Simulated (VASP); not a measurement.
Here is a VASP 6.6.1 calculation.

Contents of INCAR:

```
  ALGO = Normal
  EDIFF = 1E-6
  ENCUT = 520
  GGA = PE
  ISIF = 2
  ISMEAR = 0
  ISPIN = 2
  LASPH = T
  LCHARG = T
  LELF = T
  LMAXMIX = 4
  LORBIT = 11
  LREAL = F
  LVHAR = T
  LWAVE = F
  MAGMOM = 0.31 0.11 0.11 0 0
  NBANDS = 30
  NELM = 150
  PREC = Accurate
  SIGMA = 0.1
```

The input KPOINTS:

```
k-points
0
Gamma
  6 6 10
```

The input POSCAR:

```
IrCl4
1.0
    4.7367912788     -4.2068812646      0.0000000000
    4.7367912788      4.2068812646      0.0000000000
    0.0000000000      0.0000000000      3.5149641604
Ir Cl
1 4
Direct
    0.0000000000      0.0000000000      0.0000000000
    0.2724715094      0.7275284906      0.0000000000
    0.7275284906      0.2724715094      0.0000000000
    0.1673132747      0.1673132747      0.5000000000
    0.8326867253      0.8326867253      0.5000000000
```

Potentials or basis: VASP PAW PBE potentials, release 64 (Ir, Cl).

Run with:

```console
$ cat potpaw_PBE.64/Ir/POTCAR potpaw_PBE.64/Cl/POTCAR > POTCAR
$ mpirun -np 1 vasp_std > vasp.out
```

(1) Predict the net moment.

(2) What does it give for the largest force?

Results:

(1) 0.54 μB per cell.

(2) 0.021 eV/Å.

Caveat: a moment this small can come from the mesh or the smearing.

Run time: the PBE single point behind this (5 atoms in its input) needed 14 min of wall time on one MPI rank of virtual AMD Turin. The host was shared with other jobs.
